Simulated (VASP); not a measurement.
# In3Cu (Pmm2) in VASP: single point with RPBE

Aim: the single point of In3Cu with RPBE.

Program: VASP 6.6.1. These are calculated values, not measurements. Logs are shortened: lines on timing, memory, paths and dates and some standing lists are left out, and cuts for length are marked.

### Step 1. The cell of the first run

It takes space group Pmm2 (No. 25, orthorhombic). The conventional cell has a = 4.483 Å, b = 4.483 Å, c = 4.483 Å, α = 90.00°, β = 90.00°, γ = 90.00°. Within 4.2 Å of In (site symmetry mm2) lie 8 In at 3.17 to 3.21 Å and 4 Cu at 3.17 Å. In (site symmetry mm2) has 8 In at 2.84 to 3.54 Å and 4 Cu at 3.17 Å within 3.7 Å. Within 3.7 Å of In (site symmetry mm2) lie 8 In at 2.84 to 3.54 Å and 4 Cu at 2.84 to 3.54 Å. Cu (site symmetry mm2) has 12 In at 2.84 to 3.54 Å within 3.7 Å.

### Step 2. Single point, RPBE

Input file INCAR:

```
SYSTEM = In3Cu
PREC = Accurate ; ENCUT = 600
EDIFF = 1E-6 ; ISMEAR = 0
SIGMA = 0.14 ; LREAL = .FALSE.
LASPH = .TRUE. ; NELM = 120
ALGO = Normal ; ISIF = 2
LWAVE = .FALSE. ; LCHARG = .TRUE.
GGA = RP ; LELF = .TRUE.
LVHAR = .TRUE. ; NBANDS = 33
GGA_COMPAT = .FALSE.
```

Input file KPOINTS:

```
Automatic mesh
0
G
  2 2 2
  0 0 0
```

Input file POSCAR:

```
In3Cu
1.0
    4.4827670000      0.0000000000      0.0000000000
    0.0000000000      4.4827670000      0.0000000000
    0.0000000000      0.0000000000      4.4827670000
In Cu
3 1
Direct
    0.0000000000      0.5000000000      0.5000000000
    0.5000000000      0.0000000000      0.5000000000
    0.5000000000      0.6115382530      0.0000000000
    0.0000000000      0.0000000000      0.0000000000
```

Potentials or basis: VASP PAW PBE potentials, release 64 (In_d, Cu).

Command:

```bash
> cat potpaw_PBE.64/In_d/POTCAR potpaw_PBE.64/Cu/POTCAR > POTCAR
> mpirun -np 1 vasp_std > vasp.out
```

OUTCAR:

```text
SYSTEM = In3Cu
   PREC = Accurate
   ENCUT = 600
   EDIFF = 1E-6
   ISMEAR = 0
   LREAL = .FALSE.
   LASPH = .TRUE.
   NELM = 120
   ISIF = 2
   GGA = RP

 ion  position               nearest neighbor table
   1  0.000  0.500  0.500-   2 3.17   4 3.17   4 3.17   2 3.17   4 3.17   4 3.17   2 3.17   2 3.17
                             3 3.21   3 3.21   3 3.21   3 3.21
   2  0.500  0.000  0.500-   3 2.84   3 2.84   4 3.17   1 3.17   4 3.17   1 3.17   1 3.17   4 3.17
                             4 3.17   1 3.17   3 3.54   3 3.54
   3  0.500  0.612  0.000-   2 2.84   4 2.84   2 2.84   4 2.84   1 3.21   1 3.21   1 3.21   1 3.21
                             2 3.54   2 3.54
   4  0.000  0.000  0.000-   3 2.84   3 2.84   1 3.17   1 3.17   2 3.17   1 3.17   1 3.17   2 3.17
                             2 3.17   2 3.17

  LATTYP: Found a simple cubic cell.
 ALAT       =     4.4827670000

  Lattice vectors:

 A1 = (   4.4827670000,   0.0000000000,   0.0000000000)
 A2 = (   0.0000000000,   4.4827670000,   0.0000000000)
 A3 = (   0.0000000000,   0.0000000000,   4.4827670000)

Analysis of symmetry for initial positions (statically):
=====================================================================
 Subroutine PRICEL returns:
 Original cell was already a primitive cell.

 Routine SETGRP: Setting up the symmetry group for a
 simple cubic supercell.

 Subroutine GETGRP returns: Found  4 space group operations
 (whereof  4 operations were pure point group operations)
 out of a pool of 48 trial point group operations.

The static configuration has the point symmetry C_2v.

Analysis of symmetry for dynamics (positions and initial velocities):
=====================================================================
 Subroutine PRICEL returns:
 Original cell was already a primitive cell.

 Routine SETGRP: Setting up the symmetry group for a
 simple cubic supercell.

 Subroutine GETGRP returns: Found  4 space group operations
 (whereof  4 operations were pure point group operations)
 out of a pool of 48 trial point group operations.

The dynamic configuration has the point symmetry C_2v.

 Subroutine INISYM returns: Found  4 space group operations
 (whereof  4 operations are pure point group operations),
 and found     1 'primitive' translations

----------------------------------------------------------------------------------------

                                     Primitive cell

  volume of cell :      90.0821

  direct lattice vectors                    reciprocal lattice vectors
     4.482767000  0.000000000  0.000000000     0.223076506  0.000000000  0.000000000
     0.000000000  4.482767000  0.000000000     0.000000000  0.223076506  0.000000000
     0.000000000  0.000000000  4.482767000     0.000000000  0.000000000  0.223076506

  length of vectors
     4.482767000  4.482767000  4.482767000     0.223076506  0.223076506  0.223076506

  position of ions in fractional coordinates (direct lattice)
     0.000000000  0.500000000  0.500000000
     0.500000000  0.000000000  0.500000000
     0.500000000  0.611538253  0.000000000
     0.000000000  0.000000000  0.000000000

  ion indices of the primitive-cell ions
   primitive index   ion index
                 1           1
                 2           2
                 3           3
                 4           4

----------------------------------------------------------------------------------------

 KPOINTS: Automatic mesh

Automatic generation of k-mesh.
 Grid dimensions read from file:
 generate k-points for:    2    2    2

 Generating k-lattice:

  Cartesian coordinates                     Fractional coordinates (reciprocal lattice)
     0.111538253  0.000000000  0.000000000     0.500000000  0.000000000  0.000000000
     0.000000000  0.111538253  0.000000000     0.000000000  0.500000000  0.000000000
     0.000000000  0.000000000  0.111538253     0.000000000  0.000000000  0.500000000

  Length of vectors
     0.111538253  0.111538253  0.111538253

  Shift w.r.t. Gamma in fractional coordinates (k-lattice)
     0.000000000  0.000000000  0.000000000

 Subroutine IBZKPT returns following result:
 ===========================================

 Found      8 irreducible k-points:

 Following reciprocal coordinates:
            Coordinates               Weight
  0.000000  0.000000  0.000000      1.000000
  0.500000  0.000000  0.000000      1.000000
  0.000000  0.500000  0.000000      1.000000
  0.000000  0.000000  0.500000      1.000000
  0.500000  0.500000  0.000000      1.000000
  0.000000  0.500000  0.500000      1.000000
  0.500000  0.000000  0.500000      1.000000
  0.500000  0.500000  0.500000      1.000000
   k-points           NKPTS =      8   k-points in BZ     NKDIM =      8   number of bands    NBANDS=     33
   number of dos      NEDOS =    301   number of ions     NIONS =      4
   total plane-waves  NPLWV =  46656
   dimension x,y,z NGX =    36 NGY =   36 NGZ =   36
   dimension x,y,z NGXF=    72 NGYF=   72 NGZF=   72
   ions per type =               3   1
   NGX,Y,Z   is equivalent  to a cutoff of  13.35, 13.35, 13.35 a.u.
   NGXF,Y,Z  is equivalent  to a cutoff of  26.70, 26.70, 26.70 a.u.
 SYSTEM =  In3Cu
   PREC   = accura    normal or accurate (medium, high low for compatibility)
   ISTART =      0    job   : 0-new  1-cont  2-samecut
   ICHARG =      2    charge: 1-file 2-atom 10-const
   ISPIN  =      1    spin polarized calculation?
   LNONCOLLINEAR =      F non collinear calculations
   LSORBIT =      F    spin-orbit coupling
   LASPH  =      T    aspherical Exc in radial PAW
   ENCUT  =  600.0 eV  44.10 Ry    6.64 a.u.   8.95  8.95  8.95*2*pi/ulx,y,z
   NELM   =    120;   NELMIN=  2; NELMDL= -5     # of ELM steps
   EDIFF  = 0.1E-05   stopping-criterion for ELM
   LREAL  =      F    real-space projection
   EDIFFG = 0.1E-04   stopping-criterion for IOM
   NSW    =      0    number of steps for IOM
   IBRION =     -1    ionic relax: 0-MD 1-quasi-New 2-CG
   NFREE  =      0    steps in history (QN), initial steepest desc. (CG)
   ISIF   =      2    stress and relaxation
   ISYM   =      2    0-nonsym 1-usesym 2-fastsym
   POTIM  = 0.5000    time-step for ionic-motion
   TEBEG  =    0.0;   TEEND  =   0.0 temperature during run
   PSTRESS=    0.0 pullay stress
   NELECT =      50.0000    total number of electrons
   NUPDOWN=      -1.0000    fix difference up-down
   EMIN   =  10.00;   EMAX   =-10.00  energy-range for DOS
   EFERMI =   0.00;   METHOD = LEGACY
   ISMEAR =     0;   SIGMA  =   0.14  broadening in eV -4-tet -1-fermi 0-gaus
   EFERMI_NEDOS =   21; number of points for ismear=-14 and -15
   IALGO  =     38    algorithm
   IMIX   =      4    mixing-type and parameters
     AMIX     =   0.40;   BMIX     =  1.00
     AMIX_MAG =   1.60;   BMIX_MAG =  1.00
  volume/ion in A,a.u.               =      22.52       151.98
  Fermi-wavevector in a.u.,A,eV,Ry     =   1.345402  2.542441 24.627987  1.810106
  Thomas-Fermi vector in A             =   2.473318
   LORBIT       =      0    0 simple, 1 ext, 2 COOP (PROOUT), +10 PAW based schemes
   GGA     = RP    functional components
   LHFCALC =     F    Hartree Fock is set to
   AEXX    =    0.0000 exact exchange contribution
   IVDW    =     0    specifies the selected vdW correction
   LEPSILON=     F    determine dielectric tensor
   LRPA    =     F    only Hartree local field effects (RPA)
 non-spin polarized calculation
 Gauss-broadening in eV      SIGMA  =   0.14
  energy-cutoff  :      600.00
  volume of cell :       90.08
 maximum number of plane-waves:      3016
 NGX is ok and might be reduce to    36
   NGX = 17   NGY = 17   NGZ = 17

 number of electron      50.0000053 magnetization

 Free energy of the ion-electron system (eV)
  ---------------------------------------------------
  ext. energy  EPLUGINS =         0.00000000
  ---------------------------------------------------
  free energy    TOTEN  =        -7.76816154 eV

  energy without entropy =       -7.73077951  energy(sigma->0) =       -7.74947053

 E-fermi :   8.1900     XC(G=0): -10.4727

 val. band max:        8.1542911894   @ k =   0.0000   0.0000   0.0000
 cond. band min:       8.2208239088   @ k =   0.0000   0.0000   0.5000
 fundamental gap:      0.0665327195
 Fermi energy:         8.1899817759

 k-point     1 :       0.0000    0.0000    0.0000
  band No.  band energies     occupation
      1      -7.2691      2.00000
      2      -7.2212      2.00000
      3      -7.1855      2.00000
      4      -7.1822      2.00000
      5      -7.0311      2.00000
      6      -6.9591      2.00000
[... 25 lines left out ...]
     32      13.5371      0.00000
     33      13.6076      0.00000

 k-point     2 :       0.5000    0.0000    0.0000
  band No.  band energies     occupation
      1      -7.2524      2.00000
      2      -7.0846      2.00000
      3      -6.9907      2.00000
      4      -6.9777      2.00000
      5      -6.9411      2.00000
      6      -6.8651      2.00000
[... 25 lines left out ...]
     32      15.4469      0.00000
     33      15.7551      0.00000

 k-point     3 :       0.0000    0.5000    0.0000
  band No.  band energies     occupation
      1      -7.1442      2.00000
      2      -7.1418      2.00000
      3      -7.0807      2.00000
      4      -7.0001      2.00000
      5      -6.9204      2.00000
      6      -6.8206      2.00000
[... 25 lines left out ...]
     32      15.0363      0.00000
     33      15.5544      0.00000

 k-point     4 :       0.0000    0.0000    0.5000
  band No.  band energies     occupation
      1      -7.2043      2.00000
      2      -7.0899      2.00000
      3      -7.0794      2.00000
      4      -7.0171      2.00000
      5      -6.9172      2.00000
      6      -6.9028      2.00000
[... 25 lines left out ...]
     32      15.0950      0.00000
     33      15.8566      0.00000

 k-point     5 :       0.5000    0.5000    0.0000
  band No.  band energies     occupation
      1      -7.1376      2.00000
      2      -7.1027      2.00000
      3      -7.0343      2.00000
      4      -7.0119      2.00000
      5      -6.9535      2.00000
      6      -6.9113      2.00000
[... 25 lines left out ...]
     32      11.7473      0.00000
     33      16.6199      0.00000

 k-point     6 :       0.0000    0.5000    0.5000
  band No.  band energies     occupation
      1      -7.1126      2.00000
      2      -7.1095      2.00000
      3      -7.0094      2.00000
      4      -6.9721      2.00000
      5      -6.8931      2.00000
      6      -6.8597      2.00000
[... 25 lines left out ...]
     32      12.3679      0.00000
     33      17.3110      0.00000

 k-point     7 :       0.5000    0.0000    0.5000
  band No.  band energies     occupation
      1      -7.0753      2.00000
      2      -7.0744      2.00000
      3      -7.0136      2.00000
      4      -6.9749      2.00000
      5      -6.9461      2.00000
      6      -6.8498      2.00000
[... 25 lines left out ...]
     32      12.0523      0.00000
     33      17.1884      0.00000

 k-point     8 :       0.5000    0.5000    0.5000
  band No.  band energies     occupation
      1      -7.1532      2.00000
      2      -7.1007      2.00000
      3      -7.0749      2.00000
      4      -7.0538      2.00000
      5      -7.0025      2.00000
      6      -6.9605      2.00000
[... 25 lines left out ...]
     32      18.2112      0.00000
     33      18.3481      0.00000

------------------------ aborting loop because EDIFF is reached ----------------------------------------

  FORCE on cell =-STRESS in cart. coord.  units (eV):
  Direction    XX          YY          ZZ          XY          YZ          ZX
  --------------------------------------------------------------------------------------
  -------------------------------------------------------------------------------------
  Total        3.3988267      4.6962233      6.1928283      0.0000000      0.0000000      0.0000000
  in kB       60.4506684     83.5258337    110.1440704      0.0000000      0.0000000      0.0000000
  external PRESSURE =      84.7068575 kB  Pullay stress =       0.0000000 kB

 VOLUME and BASIS-vectors are now :
 -----------------------------------------------------------------------------
  energy-cutoff  :      600.00
  volume of cell :       90.08
      direct lattice vectors                 reciprocal lattice vectors
     4.482767000  0.000000000  0.000000000     0.223076506  0.000000000  0.000000000
     0.000000000  4.482767000  0.000000000     0.000000000  0.223076506  0.000000000
     0.000000000  0.000000000  4.482767000     0.000000000  0.000000000  0.223076506

 POSITION                                       TOTAL-FORCE (eV/Angst)
 -----------------------------------------------------------------------------------
      0.00000      2.24138      2.24138         0.000000      0.025760      0.000000
      2.24138      0.00000      2.24138         0.000000      0.912483      0.000000
      2.24138      2.74138      0.00000         0.000000     -1.064684      0.000000
      0.00000      0.00000      0.00000         0.000000      0.126441      0.000000
 -----------------------------------------------------------------------------------
    total drift:                                0.000000      0.000099      0.000000

  FREE ENERGIE OF THE ION-ELECTRON SYSTEM (eV)
  ---------------------------------------------------
  free  energy   TOTEN  =        -7.7681615426 eV

  energy  without entropy=       -7.7307795104  energy(sigma->0) =       -7.74947053
```

Wall time 19 s (1 thread of Intel Xeon 6975P-C (Granite Rapids), shared host); peak memory 0.21 GiB.

What came out:

- Free energy: -7.7682 eV
- Pressure: 8.5 GPa
- Largest force: 1.065 eV/Å
- Band gap on the k mesh: zero (band 25 reaches 9.98 eV, above the bottom of band 26 at 5.71 eV)

Forces on the atoms (eV/Å):
```
In   0.000  0.026  0.000
In   0.000  0.912  0.000
In   0.000 -1.065  0.000
Cu   0.000  0.126  0.000
```

Stress tensor (GPa, compression positive):
```
 6.05  0.00  0.00
 0.00  8.35  0.00
 0.00  0.00 11.01
```

Caveat: the k points lie up to 0.70 Å⁻¹ apart; the PAW data sets were made with another functional, which shifts forces and pressure a little; spin-orbit coupling is left out, which moves the levels of the heavy elements.
